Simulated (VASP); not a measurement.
# CuPt6 (Im-3m) in VASP: notebook

CuPt6 is run at these levels: PBE; tasks: single point, relaxation of cell and atoms.

Program: VASP 6.6.1. These are calculated values, not measurements. Logs are shortened: lines on timing, memory, paths and dates and some standing lists are left out, and cuts for length are marked.

## (1) The cell of the first run

It takes space group Im-3m (No. 229, cubic). Conventional cell: a = 6.933 Å, b = 6.933 Å, c = 6.933 Å, α = 90.00°, β = 90.00°, γ = 90.00°. Cu (site symmetry m-3m) has 6 Pt at 2.26 Å within 3.0 Å. Within 3.0 Å of Pt (site symmetry 4mm) lie 1 Cu at 2.26 Å and 1 Pt at 2.42 Å.

The cell was generated, and may not be a known phase.

## (2) Single point, PBE

Contents of INCAR:

```
SYSTEM = CuPt6
  PREC = Accurate
  ENCUT = 600
  EDIFF = 1E-6
  ISMEAR = 0
  SIGMA = 0.1
  LREAL = .False.
  LASPH = .True.
  NELM = 120
  ALGO = Normal
  ISIF = 2
  LWAVE = .False.
  LCHARG = .True.
  GGA = PE
  LELF = .True.
  LVHAR = .True.
  NBANDS = 44
  GGA_COMPAT = .False.
```

Contents of KPOINTS:

```
regular mesh
0
Gamma
  4 4 4
  0 0 0
```

Contents of POSCAR:

```
CuPt6
1.0
   -3.4667067315      3.4667067315      3.4667067315
    3.4667067315     -3.4667067315      3.4667067315
    3.4667067315      3.4667067315     -3.4667067315
Cu Pt
1 6
Direct
    0.0000000000      0.0000000000      0.0000000000
    0.0000000000      0.3257217103      0.3257217103
    0.0000000000      0.6742782897      0.6742782897
    0.3257217103      0.0000000000      0.3257217103
    0.6742782897      0.0000000000      0.6742782897
    0.3257217103      0.3257217103      0.0000000000
    0.6742782897      0.6742782897      0.0000000000
```

Potentials or basis: VASP PAW PBE potentials, release 64 (Cu, Pt).

Started as:

```bash
cat potpaw_PBE.64/Cu/POTCAR potpaw_PBE.64/Pt/POTCAR > POTCAR
mpirun -np 1 vasp_std > vasp.out
```

OUTCAR:

```text
SYSTEM = CuPt6
   PREC = Accurate
   ENCUT = 600
   EDIFF = 1E-6
   ISMEAR = 0
   LREAL = .False.
   LASPH = .True.
   NELM = 120
   ISIF = 2
   GGA = PE

 ion  position               nearest neighbor table
   1  0.000  0.000  0.000-   2 2.26   3 2.26   4 2.26   5 2.26   6 2.26   7 2.26
   2  0.000  0.326  0.326-   1 2.26   3 2.42   4 3.19   6 3.19   5 3.19   7 3.19
   3  0.000  0.674  0.674-   1 2.26   2 2.42   6 3.19   4 3.19   5 3.19   7 3.19
   4  0.326  0.000  0.326-   1 2.26   5 2.42   2 3.19   6 3.19   3 3.19   7 3.19
   5  0.674  0.000  0.674-   1 2.26   4 2.42   6 3.19   3 3.19   2 3.19   7 3.19
   6  0.326  0.326  0.000-   1 2.26   7 2.42   4 3.19   2 3.19   3 3.19   5 3.19
   7  0.674  0.674  0.000-   1 2.26   6 2.42   4 3.19   3 3.19   5 3.19   2 3.19

  LATTYP: Found a body centered cubic cell.
 ALAT       =     6.9334134630

  Lattice vectors:

 A1 = (  -3.4667067315,   3.4667067315,   3.4667067315)
 A2 = (   3.4667067315,  -3.4667067315,   3.4667067315)
 A3 = (   3.4667067315,   3.4667067315,  -3.4667067315)

Analysis of symmetry for initial positions (statically):
=====================================================================
 Subroutine PRICEL returns:
 Original cell was already a primitive cell.

 Routine SETGRP: Setting up the symmetry group for a
 body centered cubic supercell.

 Subroutine GETGRP returns: Found 48 space group operations
 (whereof 48 operations were pure point group operations)
 out of a pool of 48 trial point group operations.

The static configuration has the point symmetry O_h .

Analysis of symmetry for dynamics (positions and initial velocities):
=====================================================================
 Subroutine PRICEL returns:
 Original cell was already a primitive cell.

 Routine SETGRP: Setting up the symmetry group for a
 body centered cubic supercell.

 Subroutine GETGRP returns: Found 48 space group operations
 (whereof 48 operations were pure point group operations)
 out of a pool of 48 trial point group operations.

The dynamic configuration has the point symmetry O_h .

 Subroutine INISYM returns: Found 48 space group operations
 (whereof 48 operations are pure point group operations),
 and found     1 'primitive' translations

----------------------------------------------------------------------------------------

                                     Primitive cell

  volume of cell :     166.6523

  direct lattice vectors                    reciprocal lattice vectors
    -3.466706731  3.466706731  3.466706731     0.000000000  0.144229102  0.144229102
     3.466706731 -3.466706731  3.466706731     0.144229102  0.000000000  0.144229102
     3.466706731  3.466706731 -3.466706731     0.144229102  0.144229102  0.000000000

  length of vectors
     6.004512194  6.004512194  6.004512194     0.203970753  0.203970753  0.203970753

  position of ions in fractional coordinates (direct lattice)
     0.000000000  0.000000000  0.000000000
     0.000000000  0.325721710  0.325721710
     0.000000000  0.674278290  0.674278290
     0.325721710  0.000000000  0.325721710
     0.674278290  0.000000000  0.674278290
     0.325721710  0.325721710  0.000000000
     0.674278290  0.674278290  0.000000000

  ion indices of the primitive-cell ions
   primitive index   ion index
                 1           1
                 2           2
                 3           3
                 4           4
                 5           5
                 6           6
                 7           7

----------------------------------------------------------------------------------------

 KPOINTS: regular mesh

Automatic generation of k-mesh.
 Grid dimensions read from file:
 generate k-points for:    4    4    4

 Generating k-lattice:

  Cartesian coordinates                     Fractional coordinates (reciprocal lattice)
     0.000000000  0.036057276  0.036057276     0.250000000  0.000000000  0.000000000
     0.036057276  0.000000000  0.036057276     0.000000000  0.250000000  0.000000000
     0.036057276  0.036057276  0.000000000     0.000000000  0.000000000  0.250000000

  Length of vectors
     0.050992688  0.050992688  0.050992688

  Shift w.r.t. Gamma in fractional coordinates (k-lattice)
     0.000000000  0.000000000  0.000000000

 Subroutine IBZKPT returns following result:
 ===========================================

 Found      8 irreducible k-points:

 Following reciprocal coordinates:
            Coordinates               Weight
  0.000000  0.000000  0.000000      1.000000
  0.250000  0.000000  0.000000     12.000000
  0.500000  0.000000  0.000000      6.000000
  0.250000  0.250000  0.000000     24.000000
  0.250000  0.250000  0.250000      2.000000
 -0.250000  0.250000  0.250000      6.000000
  0.500000  0.500000  0.250000     12.000000
  0.500000  0.500000  0.500000      1.000000
   k-points           NKPTS =      8   k-points in BZ     NKDIM =      8   number of bands    NBANDS=     44
   number of dos      NEDOS =    301   number of ions     NIONS =      7
   total plane-waves  NPLWV = 110592
   dimension x,y,z NGX =    48 NGY =   48 NGZ =   48
   dimension x,y,z NGXF=    96 NGYF=   96 NGZF=   96
   ions per type =               1   6
   NGX,Y,Z   is equivalent  to a cutoff of  13.29, 13.29, 13.29 a.u.
   NGXF,Y,Z  is equivalent  to a cutoff of  26.58, 26.58, 26.58 a.u.
 SYSTEM =  CuPt6
   PREC   = accura    normal or accurate (medium, high low for compatibility)
   ISTART =      0    job   : 0-new  1-cont  2-samecut
   ICHARG =      2    charge: 1-file 2-atom 10-const
   ISPIN  =      1    spin polarized calculation?
   LNONCOLLINEAR =      F non collinear calculations
   LSORBIT =      F    spin-orbit coupling
   LASPH  =      T    aspherical Exc in radial PAW
   ENCUT  =  600.0 eV  44.10 Ry    6.64 a.u.  11.99 11.99 11.99*2*pi/ulx,y,z
   NELM   =    120;   NELMIN=  2; NELMDL= -5     # of ELM steps
   EDIFF  = 0.1E-05   stopping-criterion for ELM
   LREAL  =      F    real-space projection
   EDIFFG = 0.1E-04   stopping-criterion for IOM
   NSW    =      0    number of steps for IOM
   IBRION =     -1    ionic relax: 0-MD 1-quasi-New 2-CG
   NFREE  =      0    steps in history (QN), initial steepest desc. (CG)
   ISIF   =      2    stress and relaxation
   ISYM   =      2    0-nonsym 1-usesym 2-fastsym
   POTIM  = 0.5000    time-step for ionic-motion
   TEBEG  =    0.0;   TEEND  =   0.0 temperature during run
   PSTRESS=    0.0 pullay stress
   NELECT =      71.0000    total number of electrons
   NUPDOWN=      -1.0000    fix difference up-down
   EMIN   =  10.00;   EMAX   =-10.00  energy-range for DOS
   EFERMI =   0.00;   METHOD = LEGACY
   ISMEAR =     0;   SIGMA  =   0.10  broadening in eV -4-tet -1-fermi 0-gaus
   EFERMI_NEDOS =   21; number of points for ismear=-14 and -15
   IALGO  =     38    algorithm
   IMIX   =      4    mixing-type and parameters
     AMIX     =   0.40;   BMIX     =  1.00
     AMIX_MAG =   1.60;   BMIX_MAG =  1.00
  volume/ion in A,a.u.               =      23.81       160.66
  Fermi-wavevector in a.u.,A,eV,Ry     =   1.231848  2.327855 20.646159  1.517450
  Thomas-Fermi vector in A             =   2.366642
   LORBIT       =      0    0 simple, 1 ext, 2 COOP (PROOUT), +10 PAW based schemes
   GGA     = PE    functional components
   LHFCALC =     F    Hartree Fock is set to
   AEXX    =    0.0000 exact exchange contribution
   IVDW    =     0    specifies the selected vdW correction
   LEPSILON=     F    determine dielectric tensor
   LRPA    =     F    only Hartree local field effects (RPA)
 non-spin polarized calculation
 Gauss-broadening in eV      SIGMA  =   0.10
  energy-cutoff  :      600.00
  volume of cell :      166.65
 maximum number of plane-waves:      5594
   NGX = 23   NGY = 23   NGZ = 23

 number of electron      71.0000003 magnetization

 Free energy of the ion-electron system (eV)
  ---------------------------------------------------
  ext. energy  EPLUGINS =         0.00000000
  ---------------------------------------------------
  free energy    TOTEN  =       -27.47411604 eV

  energy without entropy =      -27.39224367  energy(sigma->0) =      -27.43317985

 E-fermi :   3.9335     XC(G=0): -10.3270

 val. band max:        3.9301942978   @ k =   0.2500   0.2500   0.0000
 cond. band min:       3.9406570413   @ k =  -0.2500   0.2500   0.2500
 fundamental gap:      0.0104627435
 Fermi energy:         3.9334583951

 k-point     1 :       0.0000    0.0000    0.0000
  band No.  band energies     occupation
      1      -3.4531      2.00000
      2      -1.6788      2.00000
      3      -1.6788      2.00000
      4      -0.3531      2.00000
      5      -0.3531      2.00000
      6      -0.3531      2.00000
[... 36 lines left out ...]
     43       8.6170      0.00000
     44       8.6170      0.00000

 k-point     2 :       0.2500    0.0000    0.0000
  band No.  band energies     occupation
      1      -3.0838      2.00000
      2      -1.6123      2.00000
      3      -1.4794      2.00000
      4      -0.6418      2.00000
      5      -0.5131      2.00000
      6      -0.4897      2.00000
[... 36 lines left out ...]
     43       7.3373      0.00000
     44       8.4425      0.00000

 k-point     3 :       0.5000    0.0000    0.0000
  band No.  band energies     occupation
      1      -2.5721      2.00000
      2      -1.2434      2.00000
      3      -1.1054      2.00000
      4      -0.8277      2.00000
      5      -0.8220      2.00000
      6      -0.6342      2.00000
[... 224 lines left out ...]
     43       8.4363      0.00000
     44       9.9887      0.00000

 k-point     8 :       0.5000    0.5000    0.5000
  band No.  band energies     occupation
      1      -3.0933      2.00000
      2      -1.7553      2.00000
      3      -1.7553      2.00000
      4      -0.2903      2.00000
      5      -0.2903      2.00000
      6      -0.2903      2.00000
[... 36 lines left out ...]
     43      10.7435      0.00000
     44      10.7435      0.00000

------------------------ aborting loop because EDIFF is reached ----------------------------------------

  FORCE on cell =-STRESS in cart. coord.  units (eV):
  Direction    XX          YY          ZZ          XY          YZ          ZX
  --------------------------------------------------------------------------------------
  -------------------------------------------------------------------------------------
  Total       -0.4274838     -0.4274838     -0.4274838      0.0000000      0.0000000     -0.0000000
  in kB       -4.1097832     -4.1097832     -4.1097832      0.0000000      0.0000000     -0.0000000
  external PRESSURE =      -4.1097832 kB  Pullay stress =       0.0000000 kB

 VOLUME and BASIS-vectors are now :
 -----------------------------------------------------------------------------
  energy-cutoff  :      600.00
  volume of cell :      166.65
      direct lattice vectors                 reciprocal lattice vectors
    -3.466706731  3.466706731  3.466706731     0.000000000  0.144229102  0.144229102
     3.466706731 -3.466706731  3.466706731     0.144229102  0.000000000  0.144229102
     3.466706731  3.466706731 -3.466706731     0.144229102  0.144229102  0.000000000

 POSITION                                       TOTAL-FORCE (eV/Angst)
 -----------------------------------------------------------------------------------
      0.00000      0.00000      0.00000        -0.000000      0.000000     -0.000000
      2.25836      0.00000      0.00000         0.027889      0.000000     -0.000000
      4.67505      0.00000      0.00000        -0.027889      0.000000     -0.000000
      0.00000      2.25836      0.00000        -0.000000      0.027889     -0.000000
      0.00000      4.67505      0.00000        -0.000000     -0.027889     -0.000000
      0.00000      0.00000      2.25836         0.000000      0.000000      0.027889
      0.00000      0.00000      4.67505         0.000000      0.000000     -0.027889
 -----------------------------------------------------------------------------------
    total drift:                               -0.000000     -0.000000      0.000000

  FREE ENERGIE OF THE ION-ELECTRON SYSTEM (eV)
  ---------------------------------------------------
  free  energy   TOTEN  =       -27.4741160387 eV

  energy  without entropy=      -27.3922436708  energy(sigma->0) =      -27.43317985
```

Run time: 3.1 min. Hardware: 1 thread of AMD EPYC 7R43 (Zen 3), shared host; peak memory 0.33 GiB.

Results:

```
Free energy            : -27.4741 eV
Pressure               : -0.4 GPa
Largest force          : 0.028 eV/Å
Band gap on the k mesh : zero (an odd number of electrons rules out a gap without spin polarisation)
```

Forces in eV/Å, atoms in the order of the input:
```
Cu   0.000  0.000  0.000
Pt   0.028  0.000  0.000
Pt  -0.028  0.000  0.000
Pt   0.000  0.028  0.000
Pt   0.000 -0.028  0.000
Pt   0.000  0.000  0.028
Pt   0.000  0.000 -0.028
```

Caveat: spin-orbit coupling is left out, which moves the levels of the heavy elements.

(Part 1 of 2 ends here.)
